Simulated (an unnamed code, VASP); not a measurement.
# Two plane-wave programs on NaYC3N3

File INCAR:

```
  ALGO = Normal
  EDIFF = 1E-7
  EDIFFG = -0.04
  ENCUT = 600
  GGA = PE
  IBRION = 2
  ISIF = 3
  ISMEAR = 0
  LASPH = True
  LCHARG = False
  LREAL = Auto
  LWAVE = False
  NELM = 80
  NSW = 90
  PREC = Accurate
  SIGMA = 0.1
```

The input KPOINTS:

```
k-points
0
Gamma
  4 4 4
```

File POSCAR:

```
NaYC3N3
1.0
    0.0000000000      5.4860000000      5.4860000000
    5.4860000000      0.0000000000      5.4860000000
    5.4860000000      5.4860000000      0.0000000000
Na Y C N
2 2 6 6
Direct
    0.2500000000      0.2500000000      0.2500000000
    0.7500000000      0.7500000000      0.7500000000
    0.0000000000      0.0000000000      0.0000000000
    0.5000000000      0.5000000000      0.5000000000
    0.8080568700      0.1919431300      0.1919431300
    0.1919431300      0.8080568700      0.1919431300
    0.1919431300      0.1919431300      0.8080568700
    0.1919431300      0.8080568700      0.8080568700
    0.8080568700      0.1919431300      0.8080568700
    0.8080568700      0.8080568700      0.1919431300
    0.7014218000      0.2985782000      0.2985782000
    0.2985782000      0.7014218000      0.2985782000
    0.2985782000      0.2985782000      0.7014218000
    0.2985782000      0.7014218000      0.7014218000
    0.7014218000      0.2985782000      0.7014218000
    0.7014218000      0.7014218000      0.2985782000
```

Input for the unnamed code:

```yaml
crystal:
  lattice:
    - [0.0, 5.486, 5.486]
    - [5.486, 0.0, 5.486]
    - [5.486, 5.486, 0.0]
  atoms:
    - { symbol: Na, position: [0.25, 0.25, 0.25] }
    - { symbol: Na, position: [0.75, 0.75, 0.75] }
    - { symbol: "Y", position: [0.0, 0.0, 0.0] }
    - { symbol: "Y", position: [0.5, 0.5, 0.5] }
    - { symbol: C, position: [0.80805687, 0.19194313, 0.19194313] }
    - { symbol: C, position: [0.19194313, 0.80805687, 0.19194313] }
    - { symbol: C, position: [0.19194313, 0.19194313, 0.80805687] }
    - { symbol: C, position: [0.19194313, 0.80805687, 0.80805687] }
    - { symbol: C, position: [0.80805687, 0.19194313, 0.80805687] }
    - { symbol: C, position: [0.80805687, 0.80805687, 0.19194313] }
    - { symbol: "N", position: [0.7014218, 0.2985782, 0.2985782] }
    - { symbol: "N", position: [0.2985782, 0.7014218, 0.2985782] }
    - { symbol: "N", position: [0.2985782, 0.2985782, 0.7014218] }
    - { symbol: "N", position: [0.2985782, 0.7014218, 0.7014218] }
    - { symbol: "N", position: [0.7014218, 0.2985782, 0.7014218] }
    - { symbol: "N", position: [0.7014218, 0.7014218, 0.2985782] }
basis:
  ecutwfc: 420
kpoints:
  mp_grid: { grid: [4, 4, 4] }
hamiltonian:
  xc: pbe
scf:
  occupations: { method: gaussian, width: 0.1 }
  lower_state_search: "off"
output:
  forces: true
  stress: true
  eigenvalues: true
relax:
  adjacent_minimum: "off"
  f_tol: 0.04
  max_steps: 70
  cell: { stress_tol: 0.4 }
```

Alike in both runs: task relaxation of cell and atoms; functional PBE; k mesh 4 × 4 × 4; occupations gaussian, width 0.1 eV; no spin polarisation.

|  | VASP | unnamed code |
| --- | --- | --- |
| version | VASP 6.6.1 | unnamed code |
| potentials or method | VASP PAW PBE potentials, release 64 (Na_pv, Y_sv, C, N) | scalar-relativistic, plane waves, PAW |
| plane-wave cutoff (eV) | 600 | 420 |
| valence electrons in the cell | 90 | 94 |

|  | VASP | unnamed code | unnamed code less VASP |
| --- | --- | --- | --- |
| gap on the k mesh at the Fermi level, each at its own relaxed structure (eV) | none | none | - |
| relaxed volume (Å³/atom) | 26.90 | 27.02 | +0.115 |
| relaxed length of the cell vector where the two differ most in proportion (Å) | 8.475 | 8.487 | +0.0120 |

A gap of «none» marks a metal or a gap that the smearing closes. VASP's potentials hold 90 valence electrons a cell and the unnamed code's 94, so a difference there can come from the potentials and not from the codes.

Noted on VASP's run: the standard files for N, O and F lose accuracy on very short bonds; the volume moved by over 15 %.

How long it took:

|  | unnamed code | VASP |
| --- | --- | --- |
| wall time | 65 s | not given |
| run on | 1 thread | 1 core |
| processor | Intel Xeon 6975P-C (Granite Rapids) | Intel Xeon Platinum 8488C (Sapphire Rapids) |
| launch command | `dft run input.yaml --threads 1 --pin off --max-ram 2560MiB --backend cpu --events-out ev --progress --plain --runs-dir out` | `mpirun -np 1 vasp_std > vasp.out` |

Each run was timed once on a shared host, so it is rough. The unnamed code's time covers its whole relaxation, of 9 steps. The unnamed code was a development build.
